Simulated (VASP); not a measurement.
# GaAs in VASP: a series of runs

GaAs is run at these levels: PBEsol; tasks: single point.

Everything below comes from runs of VASP 6.6.1. Logs are shortened: lines on timing, memory, paths and dates and some standing lists are left out, and cuts for length are marked.

## Step 1: The cell of the first run

The typed cell holds 2 atoms: a = 3.868 Å, b = 5.470 Å, c = 3.924 Å, α = 134.19°, β = 60.47°, γ = 90.00°.

## Step 2: Single point, PBEsol

Input file INCAR:

```
SYSTEM = GaAs
ALGO = Normal
EDIFF = 1E-6
ENCUT = 500
GGA = PS
GGA_COMPAT = .FALSE.
ISIF = 2
ISMEAR = 0
ISYM = 0
LASPH = .TRUE.
LCHARG = .FALSE.
LREAL = .FALSE.
LWAVE = .FALSE.
NBANDS = 16
NELM = 120
PREC = Accurate
SIGMA = 0.02
```

Input file KPOINTS:

```
k-points
0
G
  9 7 16
  0 0 0
```

Input file POSCAR:

```
GaAs
1.0
    3.8681183844     -0.0000000009     -0.0000837807
   -0.0000000013      5.4703454801     -0.0001172694
    1.9340140711     -2.7352173998      2.0442541811
Ga As
1 1
Direct
    0.0000164328      0.0045455003     -0.0000170043
    0.4999835672      0.7454544997      0.0000170043
```

Potentials or basis: VASP PAW PBE potentials, release 64 (Ga_d, As).

Launch:

```sh
> cat potpaw_PBE.64/Ga_d/POTCAR potpaw_PBE.64/As/POTCAR > POTCAR
> mpirun -np 1 vasp_std > vasp.out
```

OUTCAR:

```text
SYSTEM = GaAs
   EDIFF = 1E-6
   ENCUT = 500
   GGA = PS
   ISIF = 2
   ISMEAR = 0
   ISYM = 0
   LASPH = .TRUE.
   LREAL = .FALSE.
   NELM = 120
   PREC = Accurate

 ion  position               nearest neighbor table
   1  0.000  0.005  1.000-   2 2.40   2 2.40   2 2.43   2 2.43
   2  0.500  0.745  0.000-   1 2.40   1 2.40   1 2.43   1 2.43

IMPORTANT INFORMATION: All symmetrisations will be switched off!
NOSYMM: (Re-)initialisation of all symmetry stuff for point group C_1.

----------------------------------------------------------------------------------------

                                     Primitive cell

  volume of cell :      43.2559

  direct lattice vectors                    reciprocal lattice vectors
     3.868118384 -0.000000001 -0.000083781     0.258518331 -0.000005243 -0.244584277
    -0.000000001  5.470345480 -0.000117269     0.000005298  0.182809054  0.244593977
     1.934014071 -2.735217400  2.044254181     0.000010595  0.000010487  0.489179967

  length of vectors
     3.868118385  5.470345481  3.924385278     0.355883683  0.305361039  0.489179967

  position of ions in fractional coordinates (direct lattice)
     0.000016433  0.004545500  0.999982996
     0.499983567  0.745454500  0.000017004

  ion indices of the primitive-cell ions
   primitive index   ion index
                 1           1
                 2           2

----------------------------------------------------------------------------------------

 KPOINTS: k-points

Automatic generation of k-mesh.
 Grid dimensions read from file:
 generate k-points for:    9    7   16

 Generating k-lattice:

  Cartesian coordinates                     Fractional coordinates (reciprocal lattice)
     0.028724259 -0.000000583 -0.027176031     0.111111111 -0.000000000  0.000000000
     0.000000757  0.026115579  0.034941997     0.000000000  0.142857143  0.000000000
     0.000000662  0.000000655  0.030573748     0.000000000  0.000000000  0.062500000

  Length of vectors
     0.039542631  0.043623006  0.030573748

  Shift w.r.t. Gamma in fractional coordinates (k-lattice)
     0.000000000  0.000000000  0.000000000

 Subroutine IBZKPT returns following result:
 ===========================================

 Found    505 irreducible k-points:

 Following reciprocal coordinates:
            Coordinates               Weight
[... 35 lines left out ...]
   ISTART =      0    job   : 0-new  1-cont  2-samecut
   ICHARG =      2    charge: 1-file 2-atom 10-const
   ISPIN  =      1    spin polarized calculation?
   LNONCOLLINEAR =      F non collinear calculations
   LSORBIT =      F    spin-orbit coupling
   LASPH  =      T    aspherical Exc in radial PAW
   ENCUT  =  500.0 eV  36.75 Ry    6.06 a.u.   7.05  9.97  7.16*2*pi/ulx,y,z
   NELM   =    120;   NELMIN=  2; NELMDL= -5     # of ELM steps
   EDIFF  = 0.1E-05   stopping-criterion for ELM
   LREAL  =      F    real-space projection
   EDIFFG = 0.1E-04   stopping-criterion for IOM
   NSW    =      0    number of steps for IOM
   IBRION =     -1    ionic relax: 0-MD 1-quasi-New 2-CG
   NFREE  =      0    steps in history (QN), initial steepest desc. (CG)
   ISIF   =      2    stress and relaxation
   ISYM   =      0    0-nonsym 1-usesym 2-fastsym
   POTIM  = 0.5000    time-step for ionic-motion
   TEBEG  =    0.0;   TEEND  =   0.0 temperature during run
   PSTRESS=    0.0 pullay stress
   NELECT =      18.0000    total number of electrons
   NUPDOWN=      -1.0000    fix difference up-down
   EMIN   =  10.00;   EMAX   =-10.00  energy-range for DOS
   EFERMI =   0.00;   METHOD = LEGACY
   ISMEAR =     0;   SIGMA  =   0.02  broadening in eV -4-tet -1-fermi 0-gaus
   EFERMI_NEDOS =   21; number of points for ismear=-14 and -15
   IALGO  =     38    algorithm
   IMIX   =      4    mixing-type and parameters
     AMIX     =   0.40;   BMIX     =  1.00
     AMIX_MAG =   1.60;   BMIX_MAG =  1.00
  volume/ion in A,a.u.               =      21.63       145.95
  Fermi-wavevector in a.u.,A,eV,Ry     =   1.222223  2.309666 20.324772  1.493829
  Thomas-Fermi vector in A             =   2.357377
   LORBIT       =      0    0 simple, 1 ext, 2 COOP (PROOUT), +10 PAW based schemes
   GGA     = PS    functional components
   LHFCALC =     F    Hartree Fock is set to
   AEXX    =    0.0000 exact exchange contribution
   IVDW    =     0    specifies the selected vdW correction
   LEPSILON=     F    determine dielectric tensor
   LRPA    =     F    only Hartree local field effects (RPA)
 non-spin polarized calculation
 Gauss-broadening in eV      SIGMA  =   0.02
  energy-cutoff  :      500.00
  volume of cell :       43.26
 maximum number of plane-waves:      1114
   NGX = 15   NGY = 19   NGZ = 15

 number of electron      17.9999998 magnetization

 Free energy of the ion-electron system (eV)
  ---------------------------------------------------
  ext. energy  EPLUGINS =         0.00000000
  ---------------------------------------------------
  free energy    TOTEN  =        -9.04034925 eV

  energy without entropy =       -9.04034925  energy(sigma->0) =       -9.04034925

 E-fermi :   4.5030     XC(G=0):  -9.9725

 val. band max:        4.4164139961   @ k =   0.0000   0.0000   0.0000
 cond. band min:       4.9344026648   @ k =   0.0000   0.0000   0.0000
 fundamental gap:      0.5179886687
 Fermi energy:         4.5030275114

 k-point     1 :       0.0000    0.0000    0.0000
  band No.  band energies     occupation
      1     -10.6400      2.00000
      2     -10.6398      2.00000
      3     -10.6336      2.00000
      4     -10.5496      2.00000
      5     -10.5448      2.00000
      6      -8.8482      2.00000
[... 433 lines left out ...]
      3     -10.6142      2.00000
      4     -10.5505      2.00000
      5     -10.5383      2.00000
      6      -7.1850      2.00000
[... 8 lines left out ...]
     15      15.0911      0.00000
     16      15.7867      0.00000

 [... further k-points ...]
[... 5 lines left out ...]
  --------------------------------------------------------------------------------------
  -------------------------------------------------------------------------------------
  Total        1.7363236      1.2652550      0.0495818     -0.0002545     -0.0002261     -0.0002281
  in kB       64.3124998     46.8643698      1.8364820     -0.0094281     -0.0083744     -0.0084473
  external PRESSURE =      37.6711172 kB  Pullay stress =       0.0000000 kB

 VOLUME and BASIS-vectors are now :
 -----------------------------------------------------------------------------
  energy-cutoff  :      500.00
  volume of cell :       43.26
      direct lattice vectors                 reciprocal lattice vectors
     3.868118384 -0.000000001 -0.000083781     0.258518331 -0.000005243 -0.244584277
    -0.000000001  5.470345480 -0.000117269     0.000005298  0.182809054  0.244593977
     1.934014071 -2.735217400  2.044254181     0.000010595  0.000010487  0.489179967

 POSITION                                       TOTAL-FORCE (eV/Angst)
 -----------------------------------------------------------------------------------
      1.93404     -2.71031      2.04422        -0.000076     -0.001095      0.000059
      1.93403      4.07785     -0.00009         0.000076      0.001095     -0.000059
 -----------------------------------------------------------------------------------
    total drift:                               -0.000123     -0.000259      0.000036

  FREE ENERGIE OF THE ION-ELECTRON SYSTEM (eV)
  ---------------------------------------------------
  free  energy   TOTEN  =        -9.0403492547 eV

  energy  without entropy=       -9.0403492547  energy(sigma->0) =       -9.04034925
```

OSZICAR:

```text
N       E                     dE             d eps       ncg     rms          rms(c)
DAV:   1     0.810366300578E+02    0.81037E+02   -0.87442E+03 16648   0.154E+03
DAV:   2    -0.287077940174E+01   -0.83907E+02   -0.79838E+02 18536   0.306E+02
DAV:   3    -0.916156303867E+01   -0.62908E+01   -0.62667E+01 19704   0.652E+01
DAV:   4    -0.925529362628E+01   -0.93731E-01   -0.93715E-01 19976   0.879E+00
DAV:   5    -0.925656567085E+01   -0.12720E-02   -0.12720E-02 20256   0.927E-01    0.308E+00
DAV:   6    -0.907813573093E+01    0.17843E+00   -0.23039E-01 25208   0.969E+00    0.183E+00
DAV:   7    -0.904194881765E+01    0.36187E-01   -0.67344E-02 24304   0.222E+00    0.540E-01
DAV:   8    -0.904016452507E+01    0.17843E-02   -0.10192E-02 19816   0.115E+00    0.127E-01
DAV:   9    -0.904030551537E+01   -0.14099E-03   -0.73256E-04 19856   0.317E-01    0.412E-02
DAV:  10    -0.904033124805E+01   -0.25733E-04   -0.59215E-05 23672   0.830E-02    0.218E-02
DAV:  11    -0.904034927342E+01   -0.18025E-04   -0.20972E-05 18736   0.499E-02    0.348E-03
DAV:  12    -0.904034925474E+01    0.18682E-07   -0.11265E-06 16392   0.172E-02
   1 F= -.90403493E+01 E0= -.90403493E+01  d E =-.801510E-13
```

stdout:

```text
POSCAR found type information on POSCAR GaAs
 POSCAR found :  2 types and       2 ions
 scaLAPACK will be used
 -----------------------------------------------------------------------------
|                                                                             |
|                                                                             |
|     You enforced a specific xc type in the INCAR file but a different       |
|     I HOPE YOU KNOW WHAT YOU ARE DOING!                                     |
|                                                                             |
 -----------------------------------------------------------------------------

 LDA part: xc-table for (Slater+PW92), standard interpolation
 POSCAR, INCAR and KPOINTS ok, starting setup
 FFT: planning ... GRIDC
 FFT: planning ... GRID_SOFT
 FFT: planning ... GRID
 WAVECAR not read
 entering main loop
```

It took 7.6 min on 1 thread of Oxide Virtual Turin-like, shared host; peak memory 0.42 GiB.

What came out:

```
Free energy            : -9.0403 eV
Pressure               : 3.8 GPa
Band gap on the k mesh : 0.52 eV
```

Stress tensor (GPa, compression positive):
```
6.43 0.00 0.00
0.00 4.69 0.00
0.00 0.00 0.18
```

Levels at points of the mesh, in eV from the valence-band top:
```
           k point  band 6  band 7  band 8  band 9  band 10  band 11  band 12  band 13
(0.00, 0.00, 0.00)  -13.26   -0.47   -0.14    0.00     0.52     3.26     3.56     3.84
(0.00, 0.00, 0.50)  -10.48   -7.13   -3.50   -2.82     0.59     1.55    10.13    10.46
```

Caveat: the stress differs along the axes, from 0 to 6 GPa; semilocal functionals underestimate gaps, and a narrow one can read as zero; the PAW data sets were made with another functional, which shifts forces and pressure a little. A k mesh can miss the band edges.

## Step 3: Single point, PBEsol

Input file INCAR:

```
  ALGO = Normal
  EDIFF = 1E-6
  ENCUT = 500
  GGA = PS
  GGA_COMPAT = F
  ISIF = 2
  ISMEAR = 0
  LASPH = T
  LCHARG = F
  LREAL = F
  LWAVE = F
  NBANDS = 16
  NELM = 120
  PREC = Accurate
  SIGMA = 0.02
```

Input file KPOINTS:

```
k-points
0
Gamma
  9 7 16
```

POSCAR is that of step 2.

Potentials or basis: VASP PAW PBE potentials, release 64 (Ga_d, As).

Launch:

```sh
> cat potpaw_PBE.64/Ga_d/POTCAR potpaw_PBE.64/As/POTCAR > POTCAR
> mpirun -np 1 vasp_std > vasp.out
```

OUTCAR:

```text
EDIFF = 1E-6
   ENCUT = 500
   GGA = PS
   ISIF = 2
   ISMEAR = 0
   LASPH = T
   LREAL = F
   NELM = 120
   PREC = Accurate

 ion  position               nearest neighbor table
   1  0.000  0.005  1.000-   2 2.40   2 2.40   2 2.43   2 2.43
   2  0.500  0.745  0.000-   1 2.40   1 2.40   1 2.43   1 2.43

  LATTYP: Found a triclinic cell.
 ALAT       =     6.7325227597
 B/A-ratio  =     0.5745421922
 C/A-ratio  =     0.6072723437
 COS(alpha) =     0.0000437319
 COS(beta)  =     0.3036914452
 COS(gamma) =     0.8618265669

  Lattice vectors:

 A1 = (   5.8022226977,   2.7352173980,  -2.0444217425)
 A2 = (   3.8681183844,  -0.0000000009,  -0.0000837807)
 A3 = (   0.0000902435,   0.0000893186,  -4.0884748735)

Analysis of symmetry for initial positions (statically):
=====================================================================
 Subroutine PRICEL returns:
 Original cell was already a primitive cell.

 Routine SETGRP: Setting up the symmetry group for a
 triclinic supercell.

 Subroutine GETGRP returns: Found  1 space group operations
 (whereof  1 operations were pure point group operations)
 out of a pool of  2 trial point group operations.

The static configuration has the point symmetry C_1 .

Analysis of symmetry for dynamics (positions and initial velocities):
=====================================================================
 Subroutine PRICEL returns:
 Original cell was already a primitive cell.

 Routine SETGRP: Setting up the symmetry group for a
 triclinic supercell.

 Subroutine GETGRP returns: Found  1 space group operations
 (whereof  1 operations were pure point group operations)
 out of a pool of  2 trial point group operations.

The dynamic configuration has the point symmetry C_1 .

 Subroutine INISYM returns: Found  1 space group operations
 (whereof  1 operations are pure point group operations),
[... 105 lines left out ...]
   TEBEG  =    0.0;   TEEND  =   0.0 temperature during run
   PSTRESS=    0.0 pullay stress
   NELECT =      18.0000    total number of electrons
   NUPDOWN=      -1.0000    fix difference up-down
   EMIN   =  10.00;   EMAX   =-10.00  energy-range for DOS
   EFERMI =   0.00;   METHOD = LEGACY
   ISMEAR =     0;   SIGMA  =   0.02  broadening in eV -4-tet -1-fermi 0-gaus
   EFERMI_NEDOS =   21; number of points for ismear=-14 and -15
   IALGO  =     38    algorithm
   IMIX   =      4    mixing-type and parameters
     AMIX     =   0.40;   BMIX     =  1.00
     AMIX_MAG =   1.60;   BMIX_MAG =  1.00
  volume/ion in A,a.u.               =      21.63       145.95
  Fermi-wavevector in a.u.,A,eV,Ry     =   1.222223  2.309666 20.324772  1.493829
  Thomas-Fermi vector in A             =   2.357377
   LORBIT       =      0    0 simple, 1 ext, 2 COOP (PROOUT), +10 PAW based schemes
   GGA     = PS    functional components
   LHFCALC =     F    Hartree Fock is set to
   AEXX    =    0.0000 exact exchange contribution
   IVDW    =     0    specifies the selected vdW correction
   LEPSILON=     F    determine dielectric tensor
   LRPA    =     F    only Hartree local field effects (RPA)
 non-spin polarized calculation
 Gauss-broadening in eV      SIGMA  =   0.02
  energy-cutoff  :      500.00
  volume of cell :       43.26
 maximum number of plane-waves:      1114
   NGX = 15   NGY = 19   NGZ = 15

 number of electron      17.9999998 magnetization

 Free energy of the ion-electron system (eV)
  ---------------------------------------------------
  ext. energy  EPLUGINS =         0.00000000
  ---------------------------------------------------
  free energy    TOTEN  =        -9.04034925 eV

  energy without entropy =       -9.04034925  energy(sigma->0) =       -9.04034925

 E-fermi :   4.5030     XC(G=0):  -9.9725

 val. band max:        4.4164139962   @ k =   0.0000   0.0000   0.0000
 cond. band min:       4.9344026648   @ k =   0.0000   0.0000   0.0000
 fundamental gap:      0.5179886686
 Fermi energy:         4.5030275113

 k-point     1 :       0.0000    0.0000    0.0000
  band No.  band energies     occupation
      1     -10.6400      2.00000
      2     -10.6398      2.00000
      3     -10.6336      2.00000
      4     -10.5496      2.00000
      5     -10.5448      2.00000
      6      -8.8482      2.00000
[... 433 lines left out ...]
      3     -10.6142      2.00000
      4     -10.5505      2.00000
      5     -10.5383      2.00000
      6      -7.1850      2.00000
[... 8 lines left out ...]
     15      15.0911      0.00000
     16      15.7867      0.00000

 [... further k-points ...]
[... 5 lines left out ...]
  --------------------------------------------------------------------------------------
  -------------------------------------------------------------------------------------
  Total        1.7363236      1.2652550      0.0495817     -0.0002545     -0.0002261     -0.0002281
  in kB       64.3125000     46.8643700      1.8364815     -0.0094281     -0.0083745     -0.0084469
  external PRESSURE =      37.6711172 kB  Pullay stress =       0.0000000 kB

 VOLUME and BASIS-vectors are now :
 -----------------------------------------------------------------------------
  energy-cutoff  :      500.00
  volume of cell :       43.26
      direct lattice vectors                 reciprocal lattice vectors
     3.868118384 -0.000000001 -0.000083781     0.258518331 -0.000005243 -0.244584277
    -0.000000001  5.470345480 -0.000117269     0.000005298  0.182809054  0.244593977
     1.934014071 -2.735217400  2.044254181     0.000010595  0.000010487  0.489179967

 POSITION                                       TOTAL-FORCE (eV/Angst)
 -----------------------------------------------------------------------------------
      1.93404     -2.71031      2.04422        -0.000076     -0.001095      0.000059
      1.93403      4.07785     -0.00009         0.000076      0.001095     -0.000059
 -----------------------------------------------------------------------------------
    total drift:                               -0.000123     -0.000259      0.000036

  FREE ENERGIE OF THE ION-ELECTRON SYSTEM (eV)
  ---------------------------------------------------
  free  energy   TOTEN  =        -9.0403492548 eV

  energy  without entropy=       -9.0403492548  energy(sigma->0) =       -9.04034925
```

OSZICAR:

```text
N       E                     dE             d eps       ncg     rms          rms(c)
DAV:   1     0.810366300578E+02    0.81037E+02   -0.87442E+03 16648   0.154E+03
DAV:   2    -0.287077940174E+01   -0.83907E+02   -0.79838E+02 18536   0.306E+02
DAV:   3    -0.916156303867E+01   -0.62908E+01   -0.62667E+01 19704   0.652E+01
DAV:   4    -0.925529362628E+01   -0.93731E-01   -0.93715E-01 19976   0.879E+00
DAV:   5    -0.925656567085E+01   -0.12720E-02   -0.12720E-02 20256   0.927E-01    0.308E+00
DAV:   6    -0.907813573092E+01    0.17843E+00   -0.23039E-01 25208   0.969E+00    0.183E+00
DAV:   7    -0.904194881765E+01    0.36187E-01   -0.67344E-02 24304   0.222E+00    0.540E-01
DAV:   8    -0.904016452508E+01    0.17843E-02   -0.10192E-02 19816   0.115E+00    0.127E-01
DAV:   9    -0.904030551538E+01   -0.14099E-03   -0.73256E-04 19856   0.317E-01    0.412E-02
DAV:  10    -0.904033124804E+01   -0.25733E-04   -0.59215E-05 23672   0.830E-02    0.218E-02
DAV:  11    -0.904034927343E+01   -0.18025E-04   -0.20972E-05 18736   0.499E-02    0.348E-03
DAV:  12    -0.904034925475E+01    0.18672E-07   -0.11265E-06 16392   0.172E-02
   1 F= -.90403493E+01 E0= -.90403493E+01  d E =-.801510E-13
```

It took 9.3 min on 1 thread of Oxide Virtual Turin-like, shared host; peak memory 0.42 GiB.

Results:

```yaml
Free_energy: -9.0403 eV
Pressure: 3.8 GPa
Band_gap_on_the_k_mesh: 0.52 eV
```

Stress tensor (GPa, compression positive):
```
6.43 0.00 0.00
0.00 4.69 0.00
0.00 0.00 0.18
```

Caveat: the stress differs along the axes, from 0 to 6 GPa; semilocal functionals underestimate gaps, and a narrow one can read as zero; the PAW data sets were made with another functional, which shifts forces and pressure a little. A k mesh can miss the band edges.
